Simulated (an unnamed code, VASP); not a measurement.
**BAs in VASP and in the unnamed code**

```
B As
1.0
     0.00000    2.36597    2.36597
     2.36597    0.00000    2.36597
     2.36597    2.36597    0.00000
B As
1 1
Direct
  0.00000 0.00000 0.00000
  0.25000 0.25000 0.25000
```

Alike in both runs: task single point; functional LDA; k mesh 10 × 10 × 10; occupations gaussian, width 0.02 eV; no spin polarisation.

|  | VASP | unnamed code |
| --- | --- | --- |
| version | VASP 6.6.1 | unnamed code |
| potentials or method | VASP PAW LDA potentials, release 64 (B, As), cutoff 500 eV | scalar-relativistic, plane waves, PAW |
| valence electrons in the cell | 8 | 18 |

VASP gave:

| Quantity | Value |
| --- | --- |
| gap on the k mesh at the Fermi level (eV) | 1.10 |
| least direct gap on the mesh (eV) | 3.29 |
| pressure (GPa) | 1.0 |

Task: Which values does the unnamed code return?

Result: gap on the k mesh at the Fermi level (eV): 1.11; least direct gap on the mesh (eV): 3.29; pressure (GPa): 0.0.

LDA's correlation is that of Perdew and Zunger in VASP and of Perdew and Wang (1992) in the unnamed code. VASP's potentials hold 8 valence electrons a cell and the unnamed code's 18, so a difference there can come from the potentials and not from the codes.

Cost of the runs:

|  | VASP | unnamed code |
| --- | --- | --- |
| wall time | not given | 0.72 s |
| run on | 1 core | 8 threads |
| processor | Intel Xeon 6975P-C | Intel Xeon Platinum 8375C (Ice Lake) |
| launch command | `mpirun -np 1 vasp_std > vasp.out` | `dft run input.yaml --threads 8 --pin off --max-ram 22528MiB --backend cpu --events-out ev --progress --plain --runs-dir out` |

Each run was timed once on a host shared with other jobs, which can slow it. A time includes anything else that the run computed. The unnamed code was a development build. These times show the scale of the cost.
